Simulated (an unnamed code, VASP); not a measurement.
## Two plane-wave programs on HfZrAu

```
CELL_PARAMETERS angstrom
-1.64092 1.64092 5.84915
1.64092 -1.64092 5.84915
1.64092 1.64092 -5.84915
ATOMIC_POSITIONS crystal
Zr 0.33596 0.33596 0.00000
Hf 0.65879 0.65879 0.00000
Au 0.00524 0.00524 0.00000
```

Alike in both runs: functional PBE; k mesh 18 × 18 × 18; occupations gaussian, width 0.1 eV; no spin polarisation.

The unnamed code relaxed the structure, and its values are those at the end. VASP's run is a single point on that final structure, the one shown.

```csv
,VASP,unnamed code
version,VASP 6.6.1,unnamed code
potentials or method,"VASP PAW PBE potentials, release 64 (Zr_sv, Hf_pv, Au)","scalar-relativistic, plane waves, PAW"
plane-wave cutoff (eV),520,420
valence electrons in the cell,33,57
```

```tsv
	VASP	unnamed code	unnamed code less VASP
gap on the k mesh at the Fermi level (eV)	none	none	-
pressure (GPa)	-0.4	0.0	+0.44
rms of the force components (eV/Å)	0.021	0.001	-0.0194
```

A gap of «none» marks a metal or a gap that the smearing closes. With one functional, cell and mesh, what is left measures potentials, basis and numerics. VASP's potentials hold 33 valence electrons a cell and the unnamed code's 57, so a difference there can come from the potentials and not from the codes.

Spin-orbit coupling is off throughout.
